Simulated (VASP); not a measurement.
Input of a VASP 6.6.1 run:

The input INCAR:

```
PREC     = Accurate       # precision mode
ENCUT    = 520            # plane-wave cutoff, eV
EDIFF    = 1E-7           # SCF threshold, eV
ISMEAR   = 0              # smearing method
SIGMA    = 0.1            # smearing width, eV
LREAL    = False          # projectors in reciprocal space
LASPH    = True           # aspherical terms in the spheres
NELM     = 80             # most SCF steps
ALGO     = Normal         # electronic algorithm
ISIF     = 2              # what is computed and relaxed
LWAVE    = False          # write WAVECAR
LCHARG   = False          # write CHGCAR
GGA      = PS             # functional
NBANDS   = 20             # bands
```

Contents of KPOINTS:

```
regular mesh
0
Gamma
  9 9 9
```

File POSCAR:

```
MoS2
1.0
    1.5717017814      0.9074224466      6.2322442292
   -1.5717017814      0.9074224466      6.2322442292
    0.0000000000     -1.8148448931      6.2322442292
Mo S
1 2
Direct
    0.0000021987      0.0000021987      0.0000021987
    0.7499885672      0.7499885672      0.7499885672
    0.5833092341      0.5833092341      0.5833092341
```

Potentials or basis: VASP PAW PBE potentials, release 64 (Mo_sv, S).

The run is started by

```bash
$ cat potpaw_PBE.64/Mo_sv/POTCAR potpaw_PBE.64/S/POTCAR > POTCAR
$ mpirun -np 1 vasp_std > vasp.out
```

**Question.** What does it give for the pressure?

**Answer.** 0.0 GPa.

**Question.** What does it give for the band gap on the k mesh?

**Answer.** 1.08 eV (least direct gap 1.80 eV).

**Question.** Estimate the largest force.

**Answer.** 0.010 eV/Å.

Forces in eV/Å, atoms in the order of the input:
```
Mo   0.000  0.000 -0.002
S    0.000  0.000 -0.008
S    0.000  0.000  0.010
```

Caveat: the PAW data sets were made with another functional, which shifts forces and pressure a little. A k mesh can miss the band edges.

The PBEsol single point behind this (3 atoms in its input) took 3.2 min on one MPI rank of AMD EPYC 9R45 (Zen 5). The host was shared with other jobs, which can slow a run.
